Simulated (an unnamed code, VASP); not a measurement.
## Ga2AsP in VASP and in the unnamed code

Contents of INCAR:

```
SYSTEM = Ga2AsP
PREC     = Accurate       ! precision mode
ENCUT    = 500            ! plane-wave cutoff, eV
EDIFF    = 1E-6           ! SCF threshold, eV
ISMEAR   = -1             ! smearing method
SIGMA    = 0.001          ! smearing width, eV
LREAL    = .FALSE.        ! projectors in reciprocal space
LASPH    = .TRUE.         ! aspherical terms in the spheres
NELM     = 120            ! most SCF steps
ALGO     = Normal         ! electronic algorithm
ISIF     = 2              ! what is computed and relaxed
LWAVE    = .FALSE.        ! write WAVECAR
LCHARG   = .TRUE.         ! write CHGCAR
GGA      = PE             ! functional
LELF     = .TRUE.         ! ELF
LVHAR    = .TRUE.       
NBANDS   = 26             ! bands
GGA_COMPAT= .FALSE.
```

The input KPOINTS:

```
Automatic mesh
0
G
  4 4 4
  0 0 0
```

The input POSCAR:

```
Ga2AsP
1.0
    3.9313280010      0.0000000000      0.0000000000
    0.0000000000      3.9313280010      0.0000000000
    0.0000000000      0.0000000000      5.5531814462
P Ga As
1 2 1
Direct
    0.0000000000      0.0000000000      0.0000000000
    0.0000000000      0.5000000000      0.7585251816
    0.5000000000      0.0000000000      0.2414748184
    0.5000000000      0.5000000000      0.5000000000
```

Input for the unnamed code:

```yaml
crystal:
  lattice:
    - [3.931328001, 0.0, 0.0]
    - [0.0, 3.931328001, 0.0]
    - [0.0, 0.0, 5.5531814462]
  atoms:
    - { symbol: P, position: [0.0, 0.0, 0.0] }
    - { symbol: Ga, position: [0.0, 0.5, 0.7585251816] }
    - { symbol: As, position: [0.5, 0.5, 0.5] }
    - { symbol: Ga, position: [0.5, 0.0, 0.2414748184] }
kpoints:
  mp_grid: { grid: [4, 4, 4] }
hamiltonian:
  xc: pbe
scf:
  occupations: { method: fermi_dirac, width: 0.001 }
  n_extra_bands: 5
output:
  forces: true
  stress: true
  eigenvalues: true
```

Alike in both runs: task single point; functional PBE; k mesh 4 × 4 × 4; occupations fermi-dirac, width 0.001 eV; no spin polarisation.

```csv
,VASP,unnamed code
version,VASP 6.6.1,unnamed code
potentials or method,"VASP PAW PBE potentials, release 64 (P, Ga_d, As)",plane waves
plane-wave cutoff (eV),500,420
valence electrons in the cell,36,46
```

```tsv
	VASP	unnamed code	unnamed code less VASP
gap on the k mesh at the Fermi level (eV)	1.08	1.08	+0.001
pressure (GPa)	2.8	2.7	-0.08
rms of the force components (eV/Å)	0.028	0.021	-0.0067
```

The functional is the same, so the differences come from potentials, cutoffs and numerics. VASP's potentials hold 36 valence electrons a cell and the unnamed code's 46, so a difference there can come from the potentials and not from the codes.

Time and hardware:

|  | VASP | unnamed code |
| --- | --- | --- |
| wall time | not given | 2.4 s |
| run on | 1 core | 4 threads |
| processor | Intel Xeon Platinum 8259CL (Skylake/Cascade Lake) | Arm Neoverse N1 |
| launch command | `mpirun -np 1 vasp_std > vasp.out` | `dft run input.yaml --threads 4 --pin off --max-ram 3686MiB --backend cpu --events-out ev --progress --plain --runs-dir out` |

Each run was timed once on a shared host, so it is rough. A time includes anything else that the run computed. The unnamed code was a development build.
